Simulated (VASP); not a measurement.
# InP in VASP: single point with PBEsol

Aim: the single point of InP with PBEsol.

Program: VASP 6.6.1. These are calculated values, not measurements. Logs are shortened: lines on timing, memory, paths and dates and some standing lists are left out, and cuts for length are marked.

## (1) The cell of the first run

The cell holds a wire or tube with vacuum around it, 24 atoms: a = 16.900 Å, b = 17.200 Å, c = 6.979 Å, α = 90.00°, β = 90.00°, γ = 90.00°.

## (2) Single point, PBEsol

INCAR reads:

```
  PREC = Accurate
  ENCUT = 520
  EDIFF = 1E-6
  ISMEAR = 0
  SIGMA = 0.05
  LREAL = Auto
  LASPH = T
  NELM = 100
  ALGO = Normal
  ISIF = 2
  LWAVE = F
  LCHARG = F
  GGA = PS
  NBANDS = 126
  KPAR = 2
  NCORE = 2
```

KPOINTS reads:

```
regular mesh
0
Gamma
  1 1 7
```

POSCAR reads:

```
InP
1.0
   16.9000000000      0.0000000000      0.0000000000
    0.0000000000     17.2000000000      0.0000000000
    0.0000000000      0.0000000000      6.9791115115
In P
12 12
Direct
    0.7240973788      0.5000000000      0.6717222863
    0.6120576388      0.6907081172      0.6717227982
    0.6940837917      0.6101054203      0.1717260644
    0.3879423612      0.6907081172      0.6717227982
    0.5000000000      0.7202041872      0.1717211111
    0.2759026212      0.5000000000      0.6717222863
    0.3059162083      0.6101054203      0.1717260644
    0.3879423612      0.3092918828      0.6717227982
    0.3059162083      0.3898945797      0.1717260644
    0.6120576388      0.3092918828      0.6717227982
    0.5000000000      0.2797958128      0.1717211111
    0.6940837917      0.3898945797      0.1717260644
    0.7281160193      0.6294075757      0.8282768816
    0.7633981634      0.5000000000      0.3282797265
    0.5000000000      0.7588173674      0.8282763221
    0.6317039572      0.7241472550      0.3282745328
    0.2718839807      0.6294075757      0.8282768816
    0.3682960428      0.7241472550      0.3282745328
    0.2718839807      0.3705924243      0.8282768816
    0.2366018366      0.5000000000      0.3282797265
    0.5000000000      0.2411826326      0.8282763221
    0.3682960428      0.2758527450      0.3282745328
    0.7281160193      0.3705924243      0.8282768816
    0.6317039572      0.2758527450      0.3282745328
```

Potentials or basis: VASP PAW PBE potentials, release 64 (In_d, P).

Command:

```console
$ cat potpaw_PBE.64/In_d/POTCAR potpaw_PBE.64/P/POTCAR > POTCAR
$ mpirun -np 4 vasp_std > vasp.out
```

OUTCAR:

```text
PREC = Accurate
   ENCUT = 520
   EDIFF = 1E-6
   ISMEAR = 0
   LREAL = Auto
   LASPH = T
   NELM = 100
   ISIF = 2
   GGA = PS

 ion  position               nearest neighbor table
   1  0.724  0.500  0.672-  13 2.48  23 2.48  14 2.49  10 3.79   2 3.79  12 4.00   3 4.00  12 4.00
                             3 4.00
   2  0.612  0.691  0.672-  13 2.48  15 2.48  16 2.49   1 3.79   4 3.79   3 4.00   5 4.00   3 4.00
                             5 4.00
   3  0.694  0.610  0.172-  14 2.48  16 2.48  13 2.49   5 3.79  12 3.79   2 4.00   1 4.00   2 4.00
                             1 4.00
   4  0.388  0.691  0.672-  17 2.48  15 2.48  18 2.49   6 3.79   2 3.79   7 4.00   5 4.00   7 4.00
                             5 4.00
   5  0.500  0.720  0.172-  16 2.48  18 2.48  15 2.49   7 3.79   3 3.79   2 4.00   4 4.00   4 4.00
                             2 4.00
   6  0.276  0.500  0.672-  17 2.48  19 2.48  20 2.49   8 3.79   4 3.79   9 4.00   7 4.00   9 4.00
                             7 4.00
   7  0.306  0.610  0.172-  20 2.48  18 2.48  17 2.49   5 3.79   9 3.79   4 4.00   6 4.00   4 4.00
                             6 4.00
   8  0.388  0.309  0.672-  19 2.48  21 2.48  22 2.49   6 3.79  10 3.79   9 4.00  11 4.00   9 4.00
                            11 4.00
   9  0.306  0.390  0.172-  20 2.48  22 2.48  19 2.49  11 3.79   7 3.79   8 4.00   6 4.00   8 4.00
[... 5 lines left out ...]
  12  0.694  0.390  0.172-  14 2.48  24 2.48  23 2.49  11 3.79   3 3.79  10 4.00   1 4.00  10 4.00
                             1 4.00
  13  0.728  0.629  0.828-   2 2.48   1 2.48   3 2.49
  14  0.763  0.500  0.328-   3 2.48  12 2.48   1 2.49
  15  0.500  0.759  0.828-   2 2.48   4 2.48   5 2.49
  16  0.632  0.724  0.328-   5 2.48   3 2.48   2 2.49
  17  0.272  0.629  0.828-   4 2.48   6 2.48   7 2.49
  18  0.368  0.724  0.328-   5 2.48   7 2.48   4 2.49
  19  0.272  0.371  0.828-   8 2.48   6 2.48   9 2.49
  20  0.237  0.500  0.328-   7 2.48   9 2.48   6 2.49
  21  0.500  0.241  0.828-   8 2.48  10 2.48  11 2.49
  22  0.368  0.276  0.328-  11 2.48   9 2.48   8 2.49
  23  0.728  0.371  0.828-  10 2.48   1 2.48  12 2.49
  24  0.632  0.276  0.328-  11 2.48  12 2.48  10 2.49

  LATTYP: Found a simple orthorhombic cell.
 ALAT       =     6.9791115115
 B/A-ratio  =     2.4215116741
 C/A-ratio  =     2.4644970884

  Lattice vectors:

 A1 = (   0.0000000000,   0.0000000000,   6.9791115115)
 A2 = (  16.9000000000,   0.0000000000,   0.0000000000)
 A3 = (   0.0000000000,  17.2000000000,   0.0000000000)

Analysis of symmetry for initial positions (statically):
=====================================================================
 Subroutine PRICEL returns:
 Original cell was already a primitive cell.

 Routine SETGRP: Setting up the symmetry group for a
 simple orthorhombic supercell.

 Subroutine GETGRP returns: Found  4 space group operations
 (whereof  4 operations were pure point group operations)
 out of a pool of  8 trial point group operations.

The static configuration has the point symmetry C_2v.

Analysis of symmetry for dynamics (positions and initial velocities):
=====================================================================
 Subroutine PRICEL returns:
 Original cell was already a primitive cell.

 Routine SETGRP: Setting up the symmetry group for a
 simple orthorhombic supercell.

 Subroutine GETGRP returns: Found  4 space group operations
 (whereof  4 operations were pure point group operations)
 out of a pool of  8 trial point group operations.

The dynamic configuration has the point symmetry C_2v.

 Subroutine INISYM returns: Found  4 space group operations
 (whereof  4 operations are pure point group operations),
 and found     1 'primitive' translations

----------------------------------------------------------------------------------------

                                     Primitive cell

  volume of cell :    2028.6881

  direct lattice vectors                    reciprocal lattice vectors
    16.900000000  0.000000000  0.000000000     0.059171598  0.000000000  0.000000000
     0.000000000 17.200000000  0.000000000     0.000000000  0.058139535  0.000000000
     0.000000000  0.000000000  6.979111512     0.000000000  0.000000000  0.143284714

  length of vectors
    16.900000000 17.200000000  6.979111512     0.059171598  0.058139535  0.143284714

  position of ions in fractional coordinates (direct lattice)
     0.724097379  0.500000000  0.671722286
     0.612057639  0.690708117  0.671722798
     0.694083792  0.610105420  0.171726064
     0.387942361  0.690708117  0.671722798
     0.500000000  0.720204187  0.171721111
     0.275902621  0.500000000  0.671722286
[... 16 lines left out ...]
     0.728116019  0.370592424  0.828276882
     0.631703957  0.275852745  0.328274533

  ion indices of the primitive-cell ions
   primitive index   ion index
                 1           1
                 2           2
                 3           3
                 4           4
                 5           5
                 6           6
[... 16 lines left out ...]
                23          23
                24          24

----------------------------------------------------------------------------------------

 KPOINTS: regular mesh

Automatic generation of k-mesh.
 Grid dimensions read from file:
 generate k-points for:    1    1    7

 Generating k-lattice:

  Cartesian coordinates                     Fractional coordinates (reciprocal lattice)
     0.059171598  0.000000000  0.000000000     1.000000000  0.000000000  0.000000000
     0.000000000  0.058139535  0.000000000     0.000000000  1.000000000  0.000000000
     0.000000000  0.000000000  0.020469245     0.000000000  0.000000000  0.142857143

  Length of vectors
     0.059171598  0.058139535  0.020469245

  Shift w.r.t. Gamma in fractional coordinates (k-lattice)
     0.000000000  0.000000000  0.000000000

 Subroutine IBZKPT returns following result:
 ===========================================

 Found      4 irreducible k-points:

 Following reciprocal coordinates:
            Coordinates               Weight
  0.000000  0.000000  0.000000      1.000000
  0.000000  0.000000  0.142857      2.000000
  0.000000  0.000000  0.285714      2.000000
  0.000000  0.000000  0.428571      2.000000
   k-points           NKPTS =      4   k-points in BZ     NKDIM =      4   number of bands    NBANDS=    126
   number of dos      NEDOS =    301   number of ions     NIONS =     24
   total plane-waves  NPLWV = 870912
   dimension x,y,z NGX =   126 NGY =  128 NGZ =   54
   dimension x,y,z NGXF=   252 NGYF=  256 NGZF=  108
   ions per type =              12  12
   NGX,Y,Z   is equivalent  to a cutoff of  12.39, 12.37, 12.86 a.u.
   NGXF,Y,Z  is equivalent  to a cutoff of  24.79, 24.74, 25.73 a.u.
 SYSTEM =  unknown system
   PREC   = accura    normal or accurate (medium, high low for compatibility)
   ISTART =      0    job   : 0-new  1-cont  2-samecut
   ICHARG =      2    charge: 1-file 2-atom 10-const
   ISPIN  =      1    spin polarized calculation?
   LNONCOLLINEAR =      F non collinear calculations
   LSORBIT =      F    spin-orbit coupling
   LASPH  =      T    aspherical Exc in radial PAW
   ENCUT  =  520.0 eV  38.22 Ry    6.18 a.u.  31.42 31.98 12.98*2*pi/ulx,y,z
   NELM   =    100;   NELMIN=  2; NELMDL= -5     # of ELM steps
   EDIFF  = 0.1E-05   stopping-criterion for ELM
   LREAL  =      T    real-space projection
   EDIFFG = 0.1E-04   stopping-criterion for IOM
   NSW    =      0    number of steps for IOM
   IBRION =     -1    ionic relax: 0-MD 1-quasi-New 2-CG
   NFREE  =      0    steps in history (QN), initial steepest desc. (CG)
   ISIF   =      2    stress and relaxation
   ISYM   =      2    0-nonsym 1-usesym 2-fastsym
   POTIM  = 0.5000    time-step for ionic-motion
   TEBEG  =    0.0;   TEEND  =   0.0 temperature during run
   PSTRESS=    0.0 pullay stress
   NELECT =     216.0000    total number of electrons
   NUPDOWN=      -1.0000    fix difference up-down
   EMIN   =  10.00;   EMAX   =-10.00  energy-range for DOS
   EFERMI =   0.00;   METHOD = LEGACY
   ISMEAR =     0;   SIGMA  =   0.05  broadening in eV -4-tet -1-fermi 0-gaus
   EFERMI_NEDOS =   21; number of points for ismear=-14 and -15
   IALGO  =     38    algorithm
   IMIX   =      4    mixing-type and parameters
     AMIX     =   0.40;   BMIX     =  1.00
     AMIX_MAG =   1.60;   BMIX_MAG =  1.00
  volume/ion in A,a.u.               =      84.53       570.43
  Fermi-wavevector in a.u.,A,eV,Ry     =   0.775927  1.466290  8.191565  0.602063
  Thomas-Fermi vector in A             =   1.878298
   LORBIT       =      0    0 simple, 1 ext, 2 COOP (PROOUT), +10 PAW based schemes
   GGA     = PS    functional components
   LHFCALC =     F    Hartree Fock is set to
   AEXX    =    0.0000 exact exchange contribution
   IVDW    =     0    specifies the selected vdW correction
   LEPSILON=     F    determine dielectric tensor
   LRPA    =     F    only Hartree local field effects (RPA)
 non-spin polarized calculation
 Gauss-broadening in eV      SIGMA  =   0.05
  energy-cutoff  :      520.00
  volume of cell :     2028.69
 maximum number of plane-waves:     54670
 NGX is ok and might be reduce to   126

 number of electron     216.0000052 magnetization

 Free energy of the ion-electron system (eV)
  ---------------------------------------------------
  ext. energy  EPLUGINS =         0.00000000
  ---------------------------------------------------
  free energy    TOTEN  =       -99.52828403 eV

  energy without entropy =      -99.52828403  energy(sigma->0) =      -99.52828403

 E-fermi :  -2.0548     XC(G=0):  -3.7377

 val. band max:       -2.2760468628   @ k =   0.0000   0.0000   0.0000
 cond. band min:      -0.8429820770   @ k =   0.0000   0.0000   0.0000
 fundamental gap:      1.4330647858
 Fermi energy:        -2.0548262956

 k-point     1 :       0.0000    0.0000    0.0000
  band No.  band energies     occupation
      1     -16.4343      2.00000
      2     -16.4212      2.00000
      3     -16.4086      2.00000
      4     -16.4085      2.00000
      5     -16.3821      2.00000
      6     -16.3821      2.00000
[... 481 lines left out ...]
    119       0.4686      0.00000
    120       0.4747      0.00000
 [bands above 120 left out]

------------------------ aborting loop because EDIFF is reached ----------------------------------------

  FORCE on cell =-STRESS in cart. coord.  units (eV):
  Direction    XX          YY          ZZ          XY          YZ          ZX
  --------------------------------------------------------------------------------------
  -------------------------------------------------------------------------------------
  Total       -0.3558142     -0.3623722     -0.3605167      0.0000000      0.0000000      0.0000000
  in kB       -0.2810079     -0.2861872     -0.2847218      0.0000000      0.0000000      0.0000000
  external PRESSURE =      -0.2839723 kB  Pullay stress =       0.0000000 kB

 VOLUME and BASIS-vectors are now :
 -----------------------------------------------------------------------------
  energy-cutoff  :      520.00
  volume of cell :     2028.69
      direct lattice vectors                 reciprocal lattice vectors
    16.900000000  0.000000000  0.000000000     0.059171598  0.000000000  0.000000000
     0.000000000 17.200000000  0.000000000     0.000000000  0.058139535  0.000000000
     0.000000000  0.000000000  6.979111512     0.000000000  0.000000000  0.143284714

 POSITION                                       TOTAL-FORCE (eV/Angst)
 -----------------------------------------------------------------------------------
     12.23725      8.60000      4.68802         0.008460      0.000000     -0.002278
     10.34377     11.88018      4.68803        -0.000082      0.006023      0.006651
     11.73002     10.49381      1.19850        -0.006978      0.000944     -0.002449
      6.55623     11.88018      4.68803         0.000082      0.006023      0.006651
      8.45000     12.38751      1.19846         0.000000      0.016703     -0.005535
      4.66275      8.60000      4.68802        -0.008460      0.000000     -0.002278
[... 16 lines left out ...]
     12.30516      6.37419      5.78064        -0.002256     -0.000223     -0.001139
     10.67580      4.74467      2.29106        -0.000626      0.000841     -0.000298
 -----------------------------------------------------------------------------------
    total drift:                                0.000000      0.000000      0.015920

  FREE ENERGIE OF THE ION-ELECTRON SYSTEM (eV)
  ---------------------------------------------------
  free  energy   TOTEN  =       -99.5282840269 eV

  energy  without entropy=      -99.5282840269  energy(sigma->0) =      -99.52828403
```

Run time: 10 min. Hardware: 4 MPI ranks of Intel Xeon Platinum 8259CL at 2.50GHz (Skylake/Cascade Lake), shared host; peak memory 1.1 GiB.

Results:

* Free energy: -99.5283 eV
* Largest force: 0.018 eV/Å
* Band gap on the k mesh: 1.43 eV

Forces in eV/Å, atoms in the order of the input:
```
In   0.008  0.000 -0.002
In   0.000  0.006  0.007
In  -0.007  0.001 -0.002
In   0.000  0.006  0.007
In   0.000  0.017 -0.006
In  -0.008  0.000 -0.002
In   0.007  0.001 -0.002
In   0.000 -0.006  0.007
In   0.007 -0.001 -0.002
In   0.000 -0.006  0.007
In   0.000 -0.017 -0.006
In  -0.007 -0.001 -0.002
P   -0.002  0.000 -0.001
P    0.000  0.000  0.000
P    0.000 -0.001  0.002
P   -0.001 -0.001  0.000
P    0.002  0.000 -0.001
P    0.001 -0.001  0.000
P    0.002  0.000 -0.001
P    0.000  0.000  0.000
P    0.000  0.001  0.002
P    0.001  0.001  0.000
P   -0.002  0.000 -0.001
P   -0.001  0.001  0.000
```

Caveat: the PAW data sets were made with another functional, which shifts forces and pressure a little; spin-orbit coupling is left out, which moves the levels of the heavy elements.
